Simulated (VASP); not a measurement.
# MnAs (P6_3/mmc) in VASP: single point with LDA

Aim: the single point of MnAs with LDA.

All numbers are computed with VASP 6.6.1; they aren't measurements. Logs are shortened: lines on timing, memory, paths and dates and some standing lists are left out, and cuts for length are marked.

## Step 1: The cell of the first run

It takes space group P6_3/mmc (No. 194, hexagonal). Conventional cell: a = 3.710 Å, b = 3.710 Å, c = 5.691 Å, α = 90.00°, β = 90.00°, γ = 120.00°. Mn (site symmetry -3m) has 6 As at 2.57 Å and 2 Mn at 2.85 Å within 3.4 Å. As (site symmetry -6m2) has 6 Mn at 2.57 Å within 3.4 Å.

## Step 2: Single point, LDA, collinear spin, antiferromagnetic start

INCAR reads:

```
SYSTEM = MnAs
PREC = Accurate
ENCUT = 500
EDIFF = 1E-6
ISMEAR = 0
SIGMA = 0.1
LREAL = .FALSE.
LASPH = .TRUE.
NELM = 200
ALGO = Normal
ISIF = 2
LWAVE = .FALSE.
LCHARG = .TRUE.
ISPIN = 2
MAGMOM = 4 -4 0 0
LORBIT = 11
LMAXMIX = 4
LELF = .TRUE.
LVHAR = .TRUE.
NBANDS = 30
GGA_COMPAT = .FALSE.
```

KPOINTS reads:

```
regular mesh
0
G
  7 7 4
  0 0 0
```

POSCAR reads:

```
MnAs
1.0
    3.7100000000      0.0000000000      0.0000000000
   -1.8550000000      3.2129500000      0.0000000000
    0.0000000000      0.0000000000      5.6910000000
Mn As
2 2
Direct
    0.0000000000      0.0000000000      0.0000000000
    0.0000000000      0.0000000000      0.5000000000
    0.3333333333      0.6666666667      0.2500000000
    0.6666666667      0.3333333333      0.7500000000
```

Potentials or basis: VASP PAW LDA potentials, release 64 (Mn_pv, As).

Command:

```
$ cat potpaw_LDA.64/Mn_pv/POTCAR potpaw_LDA.64/As/POTCAR > POTCAR
$ mpirun -np 1 vasp_std > vasp.out
```

OUTCAR:

```text
SYSTEM = MnAs
   PREC = Accurate
   ENCUT = 500
   EDIFF = 1E-6
   ISMEAR = 0
   LREAL = .FALSE.
   LASPH = .TRUE.
   NELM = 200
   ISIF = 2
   ISPIN = 2
   LORBIT = 11

 ion  position               nearest neighbor table
   1  0.000  0.000  0.000-   3 2.57   4 2.57   4 2.57   3 2.57   4 2.57   3 2.57   2 2.85   2 2.85

   2  0.000  0.000  0.500-   3 2.57   4 2.57   4 2.57   3 2.57   4 2.57   3 2.57   1 2.85   1 2.85

   3  0.333  0.667  0.250-   1 2.57   2 2.57   1 2.57   2 2.57   1 2.57   2 2.57
   4  0.667  0.333  0.750-   1 2.57   2 2.57   1 2.57   2 2.57   1 2.57   2 2.57

  LATTYP: Found a hexagonal cell.
 ALAT       =     3.7100000000
 C/A-ratio  =     1.5339622642

  Lattice vectors:

 A1 = (   3.7100000000,   0.0000000000,   0.0000000000)
 A2 = (  -1.8550000000,   3.2129500000,   0.0000000000)
 A3 = (   0.0000000000,   0.0000000000,   5.6910000000)

Analysis of symmetry for initial positions (statically):
=====================================================================
 Subroutine PRICEL returns:
 Original cell was already a primitive cell.

 Routine SETGRP: Setting up the symmetry group for a
 hexagonal supercell.

 Subroutine GETGRP returns: Found 24 space group operations
 (whereof 12 operations were pure point group operations)
 out of a pool of 24 trial point group operations.

The static configuration has the point symmetry D_3d.
 The point group associated with its full space group is D_6h.

Analysis of symmetry for dynamics (positions and initial velocities):
=====================================================================
 Subroutine PRICEL returns:
 Original cell was already a primitive cell.

 Routine SETGRP: Setting up the symmetry group for a
 hexagonal supercell.

 Subroutine GETGRP returns: Found 24 space group operations
 (whereof 12 operations were pure point group operations)
 out of a pool of 24 trial point group operations.

The dynamic configuration has the point symmetry D_3d.
 The point group associated with its full space group is D_6h.

Analysis of structural, dynamic, and magnetic symmetry:
=====================================================================
 Subroutine PRICEL returns:
 Original cell was already a primitive cell.

 Routine SETGRP: Setting up the symmetry group for a
 hexagonal supercell.

 Subroutine GETGRP returns: Found 24 space group operations
 (whereof 12 operations were pure point group operations)
 out of a pool of 24 trial point group operations.

The overall configuration has the point symmetry D_3d.
[... 132 lines left out ...]
   LEPSILON=     F    determine dielectric tensor
   LRPA    =     F    only Hartree local field effects (RPA)
 spin polarized calculation
 Gauss-broadening in eV      SIGMA  =   0.10
  energy-cutoff  :      500.00
  volume of cell :       67.84
 maximum number of plane-waves:      1736
 NGX is ok and might be reduce to    28

 number of electron      35.9999985 magnetization       0.0000000

 number of electron      35.9999985 magnetization      -0.0000000

 Free energy of the ion-electron system (eV)
  ---------------------------------------------------
  ext. energy  EPLUGINS =         0.00000000
  ---------------------------------------------------
  free energy    TOTEN  =       -30.87596556 eV

  energy without entropy =      -30.85268324  energy(sigma->0) =      -30.86432440

 E-fermi :   6.4547     XC(G=0): -11.4180

 val. band max:        6.4245305256   @ k =   0.4286  -0.0000   0.2500
 cond. band min:       6.4670642602   @ k =   0.4286   0.1429   0.2500
 fundamental gap:      0.0425337346
 Fermi energy:         6.4547052321

 spin component 1

 k-point     1 :       0.0000    0.0000    0.0000
  band No.  band energies     occupation
      1     -42.4205      1.00000
      2     -42.4205      1.00000
      3     -42.3581      1.00000
      4     -39.7878      1.00000
      5     -39.7322      1.00000
      6     -39.7322      1.00000
[... 781 lines left out ...]
     29      15.7858      0.00000
     30      15.9126      0.00000
 Fermi energy:         6.4547052321

 spin component 2

 k-point     1 :       0.0000    0.0000    0.0000
  band No.  band energies     occupation
      1     -42.4205      1.00000
      2     -42.4205      1.00000
      3     -42.3581      1.00000
      4     -39.7878      1.00000
      5     -39.7322      1.00000
      6     -39.7322      1.00000
[... 781 lines left out ...]
     29      15.7858      0.00000
     30      15.9126      0.00000

------------------------ aborting loop because EDIFF is reached ----------------------------------------

  FORCE on cell =-STRESS in cart. coord.  units (eV):
  Direction    XX          YY          ZZ          XY          YZ          ZX
  --------------------------------------------------------------------------------------
  -------------------------------------------------------------------------------------
  Total       -7.1565753     -7.1565563     -6.7734223     -0.0000000      0.0000000      0.0000000
  in kB     -169.0243844   -169.0239374   -159.9750567     -0.0000000      0.0000000      0.0000000
  external PRESSURE =    -166.0077928 kB  Pullay stress =       0.0000000 kB

 VOLUME and BASIS-vectors are now :
 -----------------------------------------------------------------------------
  energy-cutoff  :      500.00
  volume of cell :       67.84
      direct lattice vectors                 reciprocal lattice vectors
     3.710000000  0.000000000  0.000000000     0.269541779  0.155620224  0.000000000
    -1.855000000  3.212950000  0.000000000     0.000000000  0.311240449  0.000000000
     0.000000000  0.000000000  5.691000000     0.000000000  0.000000000  0.175716043

 POSITION                                       TOTAL-FORCE (eV/Angst)
 -----------------------------------------------------------------------------------
      0.00000      0.00000      0.00000         0.000000      0.000000     -0.000000
      0.00000      0.00000      2.84550         0.000000      0.000000     -0.000000
     -0.00000      2.14197      1.42275         0.000000      0.000000     -0.000000
      1.85500      1.07098      4.26825        -0.000000     -0.000000      0.000000
 -----------------------------------------------------------------------------------
    total drift:                               -0.000000      0.000000      0.000000

  FREE ENERGIE OF THE ION-ELECTRON SYSTEM (eV)
  ---------------------------------------------------
  free  energy   TOTEN  =       -30.8759655610 eV

  energy  without entropy=      -30.8526832390  energy(sigma->0) =      -30.86432440

 total charge

# of ion       s       p       d       tot
------------------------------------------
    1        0.278   6.232   5.108  11.618
    2        0.278   6.232   5.108  11.618
    3        1.224   1.492   0.054   2.771
    4        1.224   1.492   0.054   2.771
--------------------------------------------------
tot          3.005  15.449  10.325  28.778

 magnetization (x)

# of ion       s       p       d       tot
------------------------------------------
    1        0.028   0.025   2.675   2.729
    2       -0.028  -0.025  -2.675  -2.729
    3        0.000   0.000   0.000   0.000
    4        0.000   0.000   0.000   0.000
--------------------------------------------------
tot          0.000   0.000   0.000   0.000
```

Wall time 60 s (1 thread of Intel Xeon (Emerald Rapids), shared host); peak memory 0.2 GiB.

What came out:

* Free energy: -30.8760 eV
* Pressure: -16.6 GPa
* Band gap on the k mesh: zero (filled and empty bands overlap)
* Net moment: 0.00 μB per cell
* Site moments: Mn +2.73, -2.73; As +0.00 μB
* Valence electrons inside the program's atomic spheres: Mn 11.62; As 2.77

Caveat: the cell stands under tension; the antiferromagnetic order is the one typed at the start, and another may lie lower.

The gap in the log of VASP goes by the Fermi energy; the results here count the filled bands.